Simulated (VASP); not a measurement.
# BiO5 (P6/mmm) in VASP: a series of runs

BiO5 is run at these levels: PBE; tasks: relaxation of cell and atoms.

Program: VASP 6.6.1. These are calculated values, not measurements. Logs are shortened: lines on timing, memory, paths and dates and some standing lists are left out, and cuts for length are marked.

### 1 The cell of the first run

The structure is hexagonal, space group P6/mmm (No. 191). The conventional cell has a = 4.068 Å, b = 4.068 Å, c = 5.522 Å, α = 90.00°, β = 90.00°, γ = 120.00°. Bi (site symmetry 6/mmm) has 14 O at 2.76 to 2.86 Å within 3.6 Å. Within 3.0 Å of O (site symmetry 3m) lie 7 O at 2.25 to 2.60 Å and 3 Bi at 2.86 Å. Within 3.4 Å of O (site symmetry 6/mmm) lie 12 O at 2.60 Å and 2 Bi at 2.76 Å.

The cell was built from a structure type or drawn by symmetry, and may not be a known phase.

### 2 Relaxation of cell and atoms, PBE

INCAR

```
PREC = Accurate ; ENCUT = 600
EDIFF = 1E-7 ; ISMEAR = 0
SIGMA = 0.2 ; LREAL = F
LASPH = T ; NELM = 120
ALGO = Normal ; ISIF = 3
LWAVE = F ; LCHARG = F
GGA = PE ; IBRION = 2
NSW = 36 ; EDIFFG = -0.08
GGA_COMPAT = F ; NELMIN = 4
```

KPOINTS

```
Automatic mesh
0
Gamma
  5 5 3
```

POSCAR

```
BiO5
1.0
    4.0678412500      0.0000000000      0.0000000000
   -2.0339206200      3.5228538600      0.0000000000
    0.0000000000      0.0000000000      5.5218942500
Bi O
1 5
Direct
    0.0000000000      0.0000000000      0.5000000000
    0.6666666700      0.3333333300      0.7959949400
    0.0000000000      0.0000000000      0.0000000000
    0.6666666700      0.3333333300      0.2040050600
    0.3333333300      0.6666666700      0.2040050600
    0.3333333300      0.6666666700      0.7959949400
```

Potentials or basis: VASP PAW PBE potentials, release 64 (Bi_d, O).

Started as:

```bash
$ cat potpaw_PBE.64/Bi_d/POTCAR potpaw_PBE.64/O/POTCAR > POTCAR
$ mpirun -np 1 vasp_std > vasp.out
```

OUTCAR:

```text
PREC = Accurate
   ENCUT = 600
   EDIFF = 1E-7
   ISMEAR = 0
   LREAL = F
   LASPH = T
   NELM = 120
   ISIF = 3
   GGA = PE
   IBRION = 2
   NSW = 36
   EDIFFG = -0.08
   NELMIN = 4

 ion  position               nearest neighbor table
   1  0.000  0.000  0.500-   3 2.76   3 2.76   4 2.86   5 2.86   6 2.86   2 2.86   5 2.86   6 2.86
                             2 2.86   4 2.86   2 2.86   4 2.86   5 2.86   6 2.86
   2  0.667  0.333  0.796-   1 2.86   1 2.86   1 2.86
   3  0.000  0.000  0.000-   1 2.76   1 2.76
   4  0.667  0.333  0.204-   1 2.86   1 2.86   1 2.86
   5  0.333  0.667  0.204-   1 2.86   1 2.86   1 2.86
   6  0.333  0.667  0.796-   1 2.86   1 2.86   1 2.86

  LATTYP: Found a hexagonal cell.
 ALAT       =     4.0678412500
 C/A-ratio  =     1.3574507732

  Lattice vectors:

 A1 = (   4.0678412500,   0.0000000000,   0.0000000000)
 A2 = (  -2.0339206200,   3.5228538600,   0.0000000000)
 A3 = (   0.0000000000,   0.0000000000,   5.5218942500)

Analysis of symmetry for initial positions (statically):
=====================================================================
 Subroutine PRICEL returns:
 Original cell was already a primitive cell.

 Routine SETGRP: Setting up the symmetry group for a
 hexagonal supercell.

 Subroutine GETGRP returns: Found 24 space group operations
 (whereof 24 operations were pure point group operations)
 out of a pool of 24 trial point group operations.

The static configuration has the point symmetry D_6h.

Analysis of symmetry for dynamics (positions and initial velocities):
=====================================================================
 Subroutine PRICEL returns:
 Original cell was already a primitive cell.

 Routine SETGRP: Setting up the symmetry group for a
 hexagonal supercell.

 Subroutine GETGRP returns: Found 24 space group operations
 (whereof 24 operations were pure point group operations)
 out of a pool of 24 trial point group operations.

The dynamic configuration has the point symmetry D_6h.

 Subroutine INISYM returns: Found 24 space group operations
 (whereof 24 operations are pure point group operations),
 and found     1 'primitive' translations

----------------------------------------------------------------------------------------

                                     Primitive cell

  volume of cell :      79.1310

[... 71 lines left out ...]
 SYSTEM =  unknown system
   PREC   = accura    normal or accurate (medium, high low for compatibility)
   ISTART =      0    job   : 0-new  1-cont  2-samecut
   ICHARG =      2    charge: 1-file 2-atom 10-const
   ISPIN  =      1    spin polarized calculation?
   LNONCOLLINEAR =      F non collinear calculations
   LSORBIT =      F    spin-orbit coupling
   LASPH  =      T    aspherical Exc in radial PAW
   ENCUT  =  600.0 eV  44.10 Ry    6.64 a.u.   8.12  8.12 11.03*2*pi/ulx,y,z
   NELM   =    120;   NELMIN=  4; NELMDL= -5     # of ELM steps
   EDIFF  = 0.1E-06   stopping-criterion for ELM
   LREAL  =      F    real-space projection
   EDIFFG = -.8E-01   stopping-criterion for IOM
   NSW    =     36    number of steps for IOM
   IBRION =      2    ionic relax: 0-MD 1-quasi-New 2-CG
   NFREE  =      1    steps in history (QN), initial steepest desc. (CG)
   ISIF   =      3    stress and relaxation
   ISYM   =      2    0-nonsym 1-usesym 2-fastsym
   POTIM  = 0.5000    time-step for ionic-motion
   TEBEG  =    0.0;   TEEND  =   0.0 temperature during run
   PSTRESS=    0.0 pullay stress
   NELECT =      45.0000    total number of electrons
   NUPDOWN=      -1.0000    fix difference up-down
   EMIN   =  10.00;   EMAX   =-10.00  energy-range for DOS
   EFERMI =   0.00;   METHOD = LEGACY
   ISMEAR =     0;   SIGMA  =   0.20  broadening in eV -4-tet -1-fermi 0-gaus
   EFERMI_NEDOS =   21; number of points for ismear=-14 and -15
   IALGO  =     38    algorithm
   IMIX   =      4    mixing-type and parameters
     AMIX     =   0.40;   BMIX     =  1.00
     AMIX_MAG =   1.60;   BMIX_MAG =  1.00
  volume/ion in A,a.u.               =      13.19        89.00
  Fermi-wavevector in a.u.,A,eV,Ry     =   1.356324  2.563081 25.029477  1.839615
  Thomas-Fermi vector in A             =   2.483337
   LORBIT       =      0    0 simple, 1 ext, 2 COOP (PROOUT), +10 PAW based schemes
   GGA     = PE    functional components
   LHFCALC =     F    Hartree Fock is set to
   AEXX    =    0.0000 exact exchange contribution
   IVDW    =     0    specifies the selected vdW correction
   LEPSILON=     F    determine dielectric tensor
   LRPA    =     F    only Hartree local field effects (RPA)
 conjugate gradient relaxation of ions
 non-spin polarized calculation
 Gauss-broadening in eV      SIGMA  =   0.20
  energy-cutoff  :      600.00
  volume of cell :       79.13
 maximum number of plane-waves:      2662
   NGX = 17   NGY = 17   NGZ = 23

--------------------------------------- Ionic step        1  -------------------------------------------

 number of electron      44.9999997 magnetization

 Free energy of the ion-electron system (eV)
  ---------------------------------------------------
  ext. energy  EPLUGINS =         0.00000000
  ---------------------------------------------------
  free energy    TOTEN  =       -20.56346785 eV

  energy without entropy =      -20.33951863  energy(sigma->0) =      -20.45149324

------------------------ aborting loop because EDIFF is reached ----------------------------------------

  FORCE on cell =-STRESS in cart. coord.  units (eV):
  Direction    XX          YY          ZZ          XY          YZ          ZX
  --------------------------------------------------------------------------------------
  -------------------------------------------------------------------------------------
  Total       -7.2746363     -7.2746363    -10.3047910     -0.0000000      0.0000000      0.0000000
  in kB     -147.2906435   -147.2906434   -208.6426360     -0.0000002      0.0000000      0.0000000
  external PRESSURE =    -167.7413076 kB  Pullay stress =       0.0000000 kB
[... 718 lines left out ...]
     26       7.0696      0.00000
     27       8.6185      0.00000

[... ionic steps 4 to 26 ...]

--------------------------------------- Ionic step       27  -------------------------------------------

 number of electron      44.9999991 magnetization

------------------------ aborting loop because EDIFF is reached ----------------------------------------
[... 75 lines left out ...]
--------------------------------------- Ionic step       29  -------------------------------------------

 number of electron      44.9999992 magnetization

 Free energy of the ion-electron system (eV)
  ---------------------------------------------------
  ext. energy  EPLUGINS =         0.00000000
  ---------------------------------------------------
  free energy    TOTEN  =       -28.27043762 eV

  energy without entropy =      -28.13081774  energy(sigma->0) =      -28.20062768

 E-fermi :   2.5582     XC(G=0):  -9.7356

 val. band max:        2.5539407879   @ k =   0.4000  -0.0000   0.3333
 cond. band min:       2.6156026425   @ k =   0.2000  -0.0000   0.0000
 fundamental gap:      0.0616618547
 Fermi energy:         2.5581546240
[... 331 lines left out ...]
  FREE ENERGIE OF THE ION-ELECTRON SYSTEM (eV)
  ---------------------------------------------------
  free  energy   TOTEN  =       -28.2704376187 eV

  energy  without entropy=      -28.1308177423  energy(sigma->0) =      -28.20062768

 reached required accuracy - stopping structural energy minimisation
```

CONTCAR:

```text
BiO5
   1.00000000000000
     4.7135325215677897    0.0000000007922657   -0.0000000000000000
    -2.3567662543041190    4.0820389033233067    0.0000000000000000
    -0.0000000000000000    0.0000000000000000    4.3825641293319286
  Bi              O
     1     5
Direct
     0.0000000000000000    0.0000000000000000    0.5000000000000000
     0.6666666699999979    0.3333333300000021    0.6523073555114254
     0.0000000000000000    0.0000000000000000    0.0000000000000000
     0.6666666699999979    0.3333333300000021    0.3476926444885746
     0.3333333300000021    0.6666666699999979    0.3476926444885746
     0.3333333300000021    0.6666666699999979    0.6523073555114254

  0.00000000E+00  0.00000000E+00  0.00000000E+00
  0.00000000E+00  0.00000000E+00  0.00000000E+00
  0.00000000E+00  0.00000000E+00  0.00000000E+00
  0.00000000E+00  0.00000000E+00  0.00000000E+00
  0.00000000E+00  0.00000000E+00  0.00000000E+00
  0.00000000E+00  0.00000000E+00  0.00000000E+00
```

It took 5.2 min on 1 thread of Intel Xeon 6975P-C (Granite Rapids), shared host; peak memory 0.24 GiB.

What came out:

- Free energy: -28.2704 eV
- Relaxed volume: 14.05 Å³/atom
- Relaxed cell: a = 4.714 Å, b = 4.714 Å, c = 4.383 Å, α = 90.00°, β = 90.00°, γ = 120.00°
- Space group after relaxing (to 0.1 Å): P6/mmm (No. 191)
- Pressure after relaxing: -0.5 GPa
- Largest force after relaxing: 0.045 eV/Å
- Band gap on the k mesh: zero (an odd number of electrons rules out a gap without spin polarisation)

Forces in eV/Å, atoms in the order of the input:
```
Bi   0.000  0.000  0.000
O    0.000  0.000  0.045
O    0.000  0.000  0.000
O    0.000  0.000 -0.045
O    0.000  0.000 -0.045
O    0.000  0.000  0.045
```

Final structure:
```cif
data_structure
_symmetry_space_group_name_H-M 'P 1'
_symmetry_Int_Tables_number 1
_cell_length_a 4.7135
_cell_length_b 4.7135
_cell_length_c 4.3826
_cell_angle_alpha 90.000
_cell_angle_beta 90.000
_cell_angle_gamma 120.000
_cell_volume 84.32
loop_
_atom_site_label
_atom_site_type_symbol
_atom_site_fract_x
_atom_site_fract_y
_atom_site_fract_z
_atom_site_occupancy
Bi1 Bi 0.00000 0.00000 0.50000 1
O1 O 0.66667 0.33333 0.65231 1
O2 O 0.00000 0.00000 0.00000 1
O3 O 0.66667 0.33333 0.34769 1
O4 O 0.33333 0.66667 0.34769 1
O5 O 0.33333 0.66667 0.65231 1
```

Levels at points of the mesh, in eV from the Fermi level:
| k point | band 20 | band 21 | band 22 | band 23 | band 24 | band 25 | band 26 | band 27 |
| --- | --- | --- | --- | --- | --- | --- | --- | --- |
| (0.00, 0.00, 0.00) | -1.02 | -0.98 | -0.98 | 0.07 | 0.07 | 3.68 | 3.68 | 7.39 |

Caveat: the k points lie up to 0.48 Å⁻¹ apart in the final cell, too coarse for converged energies and pressures of a metal; a cell axis changed by over 15 % at a fixed basis, so the end point is rough; spin-orbit coupling is left out, which moves the levels of the heavy elements; an odd number of electrons without spin polarisation forces a metal; a magnetic or distorted state may lie lower; the relaxation stopped at a loose force limit of 0.08 eV/Å, so its end isn't a converged minimum.

### 3 Relaxation of cell and atoms, PBE

This run uses another cell than the first one, of 14.07 Å³/atom.

INCAR

```
ALGO     = Normal         # electronic algorithm
EDIFF    = 1E-7           # SCF threshold, eV
EDIFFG   = -0.08          # ionic threshold
ENCUT    = 600            # plane-wave cutoff, eV
GGA      = PE             # functional
GGA_COMPAT= F            
IBRION   = 2              # ionic algorithm
ISIF     = 3              # what is computed and relaxed
ISMEAR   = 0              # smearing method
LASPH    = T              # aspherical terms in the spheres
LCHARG   = F              # write CHGCAR
LREAL    = F              # projectors in reciprocal space
LWAVE    = F              # write WAVECAR
NELM     = 120            # most SCF steps
NELMIN   = 4            
NSW      = 36             # ionic steps
PREC     = Accurate       # precision mode
SIGMA    = 0.2            # smearing width, eV
```

KPOINTS

```
k-points
0
Gamma
  5 5 3
```

POSCAR

```
BiO5
1.0
    4.2048515500      0.0000000000      0.0000000000
   -2.1024257800      3.6415082700      0.0000000000
    0.0000000000      0.0000000000      5.5140222500
Bi O
1 5
Direct
    0.0000000000      0.0000000000      0.5000000000
    0.5000000000      0.0000000000      0.5000000000
    0.0000000000      0.5000000000      0.5000000000
    0.5000000000      0.5000000000      0.5000000000
    0.3333333300      0.6666666700      0.0000000000
    0.6666666700      0.3333333300      0.0000000000
```

Potentials or basis: VASP PAW PBE potentials, release 64 (Bi_d, O).

Started as:

```bash
$ cat potpaw_PBE.64/Bi_d/POTCAR potpaw_PBE.64/O/POTCAR > POTCAR
$ mpirun -np 1 vasp_std > vasp.out
```

OUTCAR:

```text
EDIFF = 1E-7
   EDIFFG = -0.08
   ENCUT = 600
   GGA = PE
   IBRION = 2
   ISIF = 3
   ISMEAR = 0
   LASPH = T
   LREAL = F
   NELM = 120
   NELMIN = 4
   NSW = 36
   PREC = Accurate

 ion  position               nearest neighbor table
   1  0.000  0.000  0.500-   2 2.10   2 2.10   4 2.10   4 2.10   3 2.10   3 2.10
   2  0.500  0.000  0.500-   1 2.10   1 2.10
   3  0.000  0.500  0.500-   1 2.10   1 2.10
   4  0.500  0.500  0.500-   1 2.10   1 2.10
   5  0.333  0.667  0.000-
   6  0.667  0.333  0.000-

  LATTYP: Found a hexagonal cell.
 ALAT       =     4.2048515500
 C/A-ratio  =     1.3113476622

  Lattice vectors:

 A1 = (   4.2048515500,   0.0000000000,   0.0000000000)
 A2 = (  -2.1024257800,   3.6415082700,   0.0000000000)
 A3 = (   0.0000000000,   0.0000000000,   5.5140222500)

Analysis of symmetry for initial positions (statically):
=====================================================================
 Subroutine PRICEL returns:
 Original cell was already a primitive cell.

 Routine SETGRP: Setting up the symmetry group for a
 hexagonal supercell.

 Subroutine GETGRP returns: Found 24 space group operations
[... 147 lines left out ...]
 NGX is ok and might be reduce to    36
   NGX = 17   NGY = 17   NGZ = 23

--------------------------------------- Ionic step        1  -------------------------------------------

 number of electron      45.0000002 magnetization

 Free energy of the ion-electron system (eV)
  ---------------------------------------------------
  ext. energy  EPLUGINS =         0.00000000
  ---------------------------------------------------
  free energy    TOTEN  =       -20.30851636 eV

  energy without entropy =      -20.13358249  energy(sigma->0) =      -20.22104943

------------------------ aborting loop because EDIFF is reached ----------------------------------------

  FORCE on cell =-STRESS in cart. coord.  units (eV):
  Direction    XX          YY          ZZ          XY          YZ          ZX
  --------------------------------------------------------------------------------------
  -------------------------------------------------------------------------------------
  Total        9.1087760      9.1087761      1.6217000     -0.0000000     -0.0000000      0.0000000
  in kB      172.8502941    172.8502949     30.7737640     -0.0000002     -0.0000000      0.0000000
  external PRESSURE =     125.4914510 kB  Pullay stress =       0.0000000 kB
[... 227 lines left out ...]
--------------------------------------- Ionic step        7  -------------------------------------------

 number of electron      45.0000004 magnetization

 Free energy of the ion-electron system (eV)
  ---------------------------------------------------
  ext. energy  EPLUGINS =         0.00000000
  ---------------------------------------------------
  free energy    TOTEN  =       -20.77590434 eV

  energy without entropy =      -20.57397301  energy(sigma->0) =      -20.67493867

 E-fermi :   0.1452     XC(G=0):  -8.6555

 val. band max:        0.1144195978   @ k =   0.2000   0.2000   0.0000
 cond. band min:       0.1800646173   @ k =   0.2000   0.2000   0.3333
 fundamental gap:      0.0656450195
 Fermi energy:         0.1451819567

 k-point     1 :       0.0000    0.0000    0.0000
  band No.  band energies     occupation
      1     -22.9285      2.00000
      2     -22.5650      2.00000
      3     -22.5650      2.00000
      4     -22.4851      2.00000
      5     -22.4851      2.00000
      6     -19.4646      2.00000
[... 322 lines left out ...]
  FREE ENERGIE OF THE ION-ELECTRON SYSTEM (eV)
  ---------------------------------------------------
  free  energy   TOTEN  =       -20.7759043409 eV

  energy  without entropy=      -20.5739730051  energy(sigma->0) =      -20.67493867

 reached required accuracy - stopping structural energy minimisation
```

OSZICAR:

```text
N       E                     dE             d eps       ncg     rms          rms(c)
DAV:   1     0.542882992645E+03    0.54288E+03   -0.25900E+04   540   0.204E+03
DAV:   2     0.357788227316E+02   -0.50710E+03   -0.49501E+03   657   0.509E+02
DAV:   3    -0.203450894717E+02   -0.56124E+02   -0.52868E+02   602   0.176E+02
[... 102 lines left out ...]
DAV:  16    -0.207759043983E+02   -0.89868E-06   -0.24294E-06   754   0.107E-02    0.459E-03
DAV:  17    -0.207759049413E+02   -0.54306E-06   -0.10500E-06   388   0.514E-03    0.109E-02
DAV:  18    -0.207759041018E+02    0.83951E-06   -0.26662E-06   388   0.393E-03    0.155E-03
DAV:  19    -0.207759042739E+02   -0.17203E-06   -0.13144E-07   270   0.162E-03    0.105E-03
DAV:  20    -0.207759043409E+02   -0.67083E-07   -0.36678E-08   270   0.933E-04
   7 F= -.20775904E+02 E0= -.20674939E+02  d E =-.638741E-01
```

It took 98 s on 1 thread of Intel Xeon 6975P-C (Granite Rapids), shared host; peak memory 0.25 GiB.

Results:

- Free energy: -20.7759 eV
- Relaxed volume: 17.23 Å³/atom
- Relaxed cell: a = 4.403 Å, b = 4.403 Å, c = 6.159 Å, α = 90.00°, β = 90.00°, γ = 120.00°
- Space group after relaxing (to 0.1 Å): P6/mmm (No. 191)
- Energy gained by relaxing: 77.9 meV/atom
- Ionic steps: 7
- Pressure after relaxing: -0.1 GPa
- Band gap on the k mesh: zero (an odd number of electrons rules out a gap without spin polarisation)

Stress tensor (GPa, compression positive):
```
-0.04  0.00  0.00
 0.00 -0.04  0.00
 0.00  0.00 -0.31
```

Step by step:
| step | energy change (eV) | largest force (eV/Å) | pressure (GPa) | volume (Å³) |
| --- | --- | --- | --- | --- |
| 1 | 0.0000 | 0.0000 | 12.55 | 84.43 |
| 2 | -0.3120 | 0.0000 | -3.56 | 98.52 |
| 3 | -0.4035 | 0.0000 | 0.72 | 93.39 |
| 4 | -0.4035 | 0.0000 | 0.54 | 93.57 |
| 5 | -0.4177 | 0.0000 | 0.42 | 94.55 |
| 6 | -0.4494 | 0.0000 | 0.16 | 97.50 |
| 7 | -0.4674 | 0.0000 | -0.13 | 103.38 |

Final structure:
```xyz
6
Lattice="4.4027 0.0000 0.0000 -2.2014 3.8129 0.0000 0.0000 0.0000 6.1586" Properties=species:S:1:pos:R:3 pbc="T T T"
Bi    0.0000    0.0000    3.0793
O     0.0000    3.8129    3.0793
O    -1.1007    1.9064    3.0793
O     1.1007    1.9064    3.0793
O     0.0000    2.5419    0.0000
O     2.2014    1.2710    6.1586
```

Caveat: the k points lie up to 0.34 Å⁻¹ apart in the final cell, too coarse for converged energies and pressures of a metal; the volume moved by over 15 % at a fixed basis, so the end points are rough; spin-orbit coupling is left out, which moves the levels of the heavy elements; an odd number of electrons without spin polarisation forces a metal; a magnetic or distorted state may lie lower.

(Part 1 of 2 ends here.)
